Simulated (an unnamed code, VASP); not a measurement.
**Two plane-wave programs on ReCl**

```
Re Cl
1.0
     2.93862    0.00000    0.00000
    -1.46931    2.54492    0.00000
     0.00000    0.00000    8.34163
Re Cl
2 2
Direct
  0.33333 0.66667 0.05427
  0.66667 0.33333 0.55427
  0.33333 0.66667 0.32783
  0.66667 0.33333 0.82783
```

Alike in both runs: functional PBE; k mesh 6 × 6 × 4; occupations gaussian, width 0.1 eV; no spin polarisation.

The unnamed code relaxed the structure, and its values are those at the end. VASP's run is a single point on that final structure, the one shown.

```csv
,VASP,unnamed code
version,VASP 6.6.1,unnamed code
potentials or method,"VASP PAW PBE potentials, release 64 (Re, Cl)","scalar-relativistic, plane waves, PAW"
plane-wave cutoff (eV),520,420
valence electrons in the cell,28,44
```

```tsv
	VASP	unnamed code	unnamed code less VASP
gap on the k mesh at the Fermi level (eV)	none	none	-
pressure (GPa)	0.6	0.0	-0.57
rms of the force components (eV/Å)	0.022	0.001	-0.0216
```

A gap of «none» marks a metal or a gap that the smearing closes. VASP's potentials hold 28 valence electrons a cell and the unnamed code's 44, so a difference there can come from the potentials and not from the codes.

The k mesh is coarse, so the values compare programs but aren't converged. Spin-orbit coupling is off throughout.

Run times:

|  | unnamed code | VASP |
| --- | --- | --- |
| wall time | 67 s | not given |
| run on | 1 thread | 1 core |
| processor | Arm Neoverse V1 | Intel Xeon 6975P-C (Granite Rapids) |
| launch command | `dft run input.yaml --threads 1 --pin off --max-ram 2560MiB --backend cpu --events-out ev --progress --plain --runs-dir out` | `mpirun -np 1 vasp_std > vasp.out` |

Each run was timed once on a host shared with other jobs, which can slow it. The unnamed code's time covers its whole relaxation, of 16 steps. The unnamed code was a development build.
